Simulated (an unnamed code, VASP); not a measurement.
**B2AsH2 in VASP and in the unnamed code**

File INCAR:

```
SYSTEM = B2AsH2
ALGO = Normal
EDIFF = 1E-6
EDIFFG = -0.04
ENCUT = 600
GGA = PE
IBRION = 2
ISIF = 3
ISMEAR = 0
LASPH = .TRUE.
LCHARG = .FALSE.
LREAL = .FALSE.
LWAVE = .FALSE.
NELM = 60
NSW = 90
PREC = Accurate
SIGMA = 0.1
```

The input KPOINTS:

```
k-points
0
G
  6 6 4
  0 0 0
```

File POSCAR:

```
B2AsH2
1.0
    4.0227658200      0.0000000000      0.0000000000
   -2.0113829100      3.4838174000      0.0000000000
    0.0000000000      0.0000000000      4.0667673700
B H As
2 2 1
Direct
    0.3333333300      0.6666666700      0.7782377000
    0.6666666700      0.3333333300      0.2217623000
    0.0000000000      0.0000000000      0.8778865300
    0.0000000000      0.0000000000      0.1221134700
    0.0000000000      0.0000000000      0.5000000000
```

Input for the unnamed code:

```yaml
crystal:
  lattice:
    - [4.02276582, 0.0, 0.0]
    - [-2.01138291, 3.4838174, 0.0]
    - [0.0, 0.0, 4.06676737]
  atoms:
    - { symbol: B, position: [0.33333333, 0.66666667, 0.7782377] }
    - { symbol: B, position: [0.66666667, 0.33333333, 0.2217623] }
    - { symbol: H, position: [0.0, 0.0, 0.87788653] }
    - { symbol: H, position: [0.0, 0.0, 0.12211347] }
    - { symbol: As, position: [0.0, 0.0, 0.5] }
basis:
  ecutwfc: 420
kpoints:
  mp_grid: { grid: [6, 6, 4] }
hamiltonian:
  xc: pbe
scf:
  occupations: { method: gaussian, width: 0.1 }
  lower_state_search: "off"
output:
  forces: true
  stress: true
  eigenvalues: true
relax:
  adjacent_minimum: "off"
  f_tol: 0.04
  max_steps: 70
  cell: { stress_tol: 0.4 }
```

Change from the starting cell: species swapped into the K2PtC2 type (P-3m1, No. 164).

Alike in both runs: task relaxation of cell and atoms; functional PBE; k mesh 6 × 6 × 4; occupations gaussian, width 0.1 eV; no spin polarisation.

|  | VASP | unnamed code |
| --- | --- | --- |
| version | VASP 6.6.1 | unnamed code |
| potentials or method | VASP PAW PBE potentials, release 64 (B, H, As), cutoff 600 eV | scalar-relativistic, plane waves, PAW |
| valence electrons in the cell | 13 | 23 |

```tsv
	VASP	unnamed code	unnamed code less VASP
gap on the k mesh at the Fermi level, each at its own relaxed structure (eV)	none	none	-
relaxed volume (Å³/atom)	14.03	16.71	+2.674
relaxed cell length with the largest relative difference (Å)	6.954	8.781	+1.8271
```

A gap of «none» marks a metal or a gap that the smearing closes. One of these differences is far larger than is usual between the two programs; its cause wasn't traced. VASP's potentials hold 13 valence electrons a cell and the unnamed code's 23, so a difference there can come from the potentials and not from the codes.

The k mesh is coarse, so the values compare programs but aren't converged. Noted on VASP's run: the volume moved by over 15 %.

Time and hardware:

|  | VASP | unnamed code |
| --- | --- | --- |
| wall time | not given | 162 s |
| run on | 1 core | 1 thread |
| processor | Intel Xeon 8259CL | Intel Xeon at 2.5 GHz (Skylake/Cascade Lake) |
| launch command | `mpirun -np 1 vasp_std > vasp.out` | `dft run input.yaml --threads 1 --pin off --max-ram 2560MiB --backend cpu --events-out ev --progress --plain --runs-dir out` |

Each run was timed once on a shared host, so it is rough. The unnamed code's time covers its whole relaxation, of 35 steps. The unnamed code was a development build. These times show the scale of the cost.
